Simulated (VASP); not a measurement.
Input of a VASP 6.6.1 run:

INCAR

```
PREC = Accurate ; ENCUT = 600
EDIFF = 1E-6 ; ISMEAR = 0
SIGMA = 0.05 ; LREAL = F
LASPH = T ; NELM = 200
ALGO = Normal ; ISIF = 2
LWAVE = F ; LCHARG = F
ISPIN = 2 ; MAGMOM = 0 0 0 0 0 0 0 0 0 0 0 0 0 0 0 0
LORBIT = 11 ; NUPDOWN = 0.0
LMAXMIX = 4 ; GGA = PS
NBANDS = 56 ; GGA_COMPAT = F
```

Contents of KPOINTS:

```
Automatic mesh
0
Gamma
  3 3 4
```

File POSCAR:

```
Al7WN8
1.0
    6.2200009000      0.0000000000      0.0000000000
   -3.1100004000      5.3866788000      0.0000000000
    0.0000000000      0.0000000000      4.9800000000
W Al N
1 7 8
Direct
    0.3336873713      0.1665321416      0.9721972734
    0.3347825726      0.6676874447      0.0050171708
    0.8305204223      0.1606029630      0.0063050166
    0.8324782190      0.6686143147      0.0053127865
    0.1620635669      0.3349769800      0.4983013746
    0.1628854319      0.8265037210      0.4967384764
    0.6730319371      0.3354129767      0.4986317382
    0.6651486330      0.8312719323      0.5013592272
    0.3334870434      0.1667197231      0.4161616001
    0.3340257901      0.6661126334      0.3808575791
    0.8309910598      0.1624430570      0.3822611009
    0.8313708527      0.6663925814      0.3811666886
    0.1513327962      0.3450459861      0.8763555200
    0.1517800753      0.8045785911      0.8737305844
    0.6939060740      0.3456547497      0.8770808695
    0.6645402463      0.8304640461      0.8804847076
```

Potentials or basis: VASP PAW PBE potentials, release 64 (W_sv, Al, N).

Command:

```console
$ cat potpaw_PBE.64/W_sv/POTCAR potpaw_PBE.64/Al/POTCAR potpaw_PBE.64/N/POTCAR > POTCAR
$ mpirun -np 1 vasp_std > vasp.out
```

Task: What does it give for the pressure?

Result: 7.4 GPa.

Task: What does it give for the largest force?

Result: 1.358 eV/Å.

Stress tensor (GPa, compression positive):
```
9.54 0.09 0.00
0.09 8.92 0.03
0.00 0.03 3.77
```

Caveat: the k points lie up to 0.39 Å⁻¹ apart; the PAW data sets were made with another functional, which shifts forces and pressure a little; the total moment is fixed, so each spin has its own Fermi level.

Run time: the PBEsol single point behind this (16 atoms in its input) took 10 min of wall time on one MPI rank of Intel Xeon 8259CL. The host was shared with other jobs, which can slow a run.
